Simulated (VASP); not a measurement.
Input of a VASP 6.6.1 run:

The input POSCAR:

```
GaSb
1.0
    0.0000000000      3.0590000000      3.0590000000
    3.0590000000      0.0000000000      3.0590000000
    3.0590000000      3.0590000000      0.0000000000
Ga Sb
1 1
Direct
    0.0000000000      0.0000000000      0.0000000000
    0.2500000000      0.2500000000      0.2700000000
```

File INCAR.step1:

```
ALGO = Normal ; EDIFF = 1E-5
ENCUT = 550 ; GGA = PE
GGA_COMPAT = False ; ISMEAR = 0
LASPH = True ; LCHARG = False
LREAL = False ; LWAVE = True
NBANDS = 16 ; NELM = 120
PREC = Accurate ; SIGMA = 0.01
```

Contents of INCAR.step2:

```
ALGO = Normal ; EDIFF = 1E-6
ENCUT = 550 ; GGA_COMPAT = False
ISIF = 2 ; ISMEAR = 0
ISTART = 1 ; LASPH = True
LCHARG = True ; LELF = True
LMIXTAU = True ; LREAL = False
LVHAR = True ; LWAVE = False
METAGGA = R2SCAN ; NBANDS = 16
NELM = 120 ; PREC = Accurate
SIGMA = 0.01
```

KPOINTS

```
k-points
0
Gamma
  4 4 4
```

Potentials or basis: VASP PAW PBE potentials, release 64 (Ga_d, Sb).

Run with:

```console
$ cat potpaw_PBE.64/Ga_d/POTCAR potpaw_PBE.64/Sb/POTCAR > POTCAR
$ cp INCAR.step1 INCAR
$ mpirun -np 1 vasp_std > vasp.out
$ cp INCAR.step2 INCAR
$ mpirun -np 1 vasp_std > vasp.out
```

**Question.** Predict the largest force.

**Answer.** 0.747 eV/Å.

**Question.** What does it give for the pressure?

**Answer.** 0.9 GPa.

Stress tensor (GPa, compression positive):
```
 0.83  0.25 -1.14
 0.25  0.83 -1.14
-1.14 -1.14  0.92
```

Caveat: the k points lie up to 0.44 Å⁻¹ apart; the PAW data sets were made with another functional, which shifts forces and pressure a little.

The r2SCAN single point behind this (2 atoms in its input) took 1.7 min on one MPI rank of AMD EPYC 7R13 (Zen 3). The host was shared with other jobs, which can slow a run.
